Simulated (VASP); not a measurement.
Write the native input for VASP 6.6.1 that does the following.

```yaml
Task: single point
Functional: PBE
Dispersion: D3(BJ)
Potentials_or_basis: VASP PAW PBE potentials, release 64 (Pt, S)
Cutoff: 400 eV
k_mesh: 15 × 15 × 1
Occupations: gaussian, width 0.1 eV
Spin: no spin polarisation
Dipole_correction: yes
Further_INCAR_settings: ALGO = Normal; EDIFF = 1e-06; NBANDS = 18; NELMDL = -8
```

The structure of PtS2 lies in POSCAR:

```
PtS2
1.0
    3.6000000000      0.0000000000      0.0000000000
   -1.8000000000      3.1176914536      0.0000000000
    0.0000000000      0.0000000000     32.0000000000
Pt S
1 2
Direct
    0.0000000000      0.0000000000      0.5000000000
    0.3333333333      0.6666666667      0.5462031250
    0.3333333333      0.6666666667      0.4537968750
```

One way to write it, as run:

INCAR

```
SYSTEM = PtS2
  PREC = Accurate
  ENCUT = 400
  EDIFF = 1E-6
  ISMEAR = 0
  SIGMA = 0.1
  LREAL = .FALSE.
  LASPH = .TRUE.
  NELM = 120
  ALGO = Normal
  ISIF = 2
  LWAVE = .FALSE.
  LCHARG = .FALSE.
  LDIPOL = .TRUE.
  IDIPOL = 3
  DIPOL = 0.5 0.5 0.500
  GGA = PE
  IVDW = 12
  NBANDS = 18
  GGA_COMPAT = .FALSE.
  NELMDL = -8
```

KPOINTS

```
regular mesh
0
G
  15 15 1
  0 0 0
```

Potentials or basis: VASP PAW PBE potentials, release 64 (Pt, S).

Launch:

```bash
$ cat potpaw_PBE.64/Pt/POTCAR potpaw_PBE.64/S/POTCAR > POTCAR
$ mpirun -np 1 vasp_std > vasp.out
```

It gave:

```yaml
Largest_force: 1.517 eV/Å
Band_gap_on_the_k_mesh: zero (bands 11 and 12 overlap by 0.53 eV)
Dispersion_energy_per_atom: -0.253 eV
```

Caveat: spin-orbit coupling is left out, which moves the levels of the heavy elements.

It took 3.5 min on 1 thread of Intel Xeon 8481C, on a shared host, peak memory 0.38 GiB.
